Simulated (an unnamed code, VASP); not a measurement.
# Two plane-wave programs on ScGa3N2

```
Sc Ga N
1.0
     3.91887    0.00000    0.00000
     0.00000    3.91887    0.00000
     0.00000    0.00000    7.03082
Sc Ga N
1 3 2
Direct
  0.50000 0.50000 0.61153
  0.00000 0.50000 0.23330
  0.50000 0.00000 0.23330
  0.00000 0.00000 0.95026
  0.00000 0.50000 0.50250
  0.50000 0.00000 0.50250
```

Alike in both runs: functional PBE; k mesh 4 × 4 × 4; occupations gaussian, width 0.1 eV; no spin polarisation.

The unnamed code relaxed the structure, and its values are those at the end. VASP's run is a single point on that final structure, the one shown.

|  | VASP | unnamed code |
| --- | --- | --- |
| version | VASP 6.6.1 | unnamed code |
| potentials or method | VASP PAW PBE potentials, release 64 (Sc_sv, Ga_d, N) | scalar-relativistic, plane waves, PAW |
| plane-wave cutoff (eV) | 520 | 420 |
| valence electrons in the cell | 60 | 60 |

|  | VASP | unnamed code | unnamed code less VASP |
| --- | --- | --- | --- |
| gap on the k mesh at the Fermi level (eV) | none | none | - |
| pressure (GPa) | 0.0 | -0.2 | -0.22 |
| rms of the force components (eV/Å) | 0.029 | 0.008 | -0.0207 |

A gap of «none» marks a metal or a gap that the smearing closes.

The k mesh is coarse, so the values compare programs but aren't converged.

Cost of the runs:

|  | unnamed code | VASP |
| --- | --- | --- |
| wall time | 32 s | not given |
| run on | 1 thread | 1 core |
| processor | Intel Xeon 6975P-C (Granite Rapids) | Intel Xeon 6975P-C (Granite Rapids) |
| launch command | `dft run input.yaml --threads 1 --pin off --max-ram 2560MiB --backend cpu --events-out ev --progress --plain --runs-dir out` | `mpirun -np 1 vasp_std > vasp.out` |

Each run was timed once on a host shared with other jobs, which can slow it. The unnamed code's time covers its whole relaxation, of 8 steps. The unnamed code was a development build.
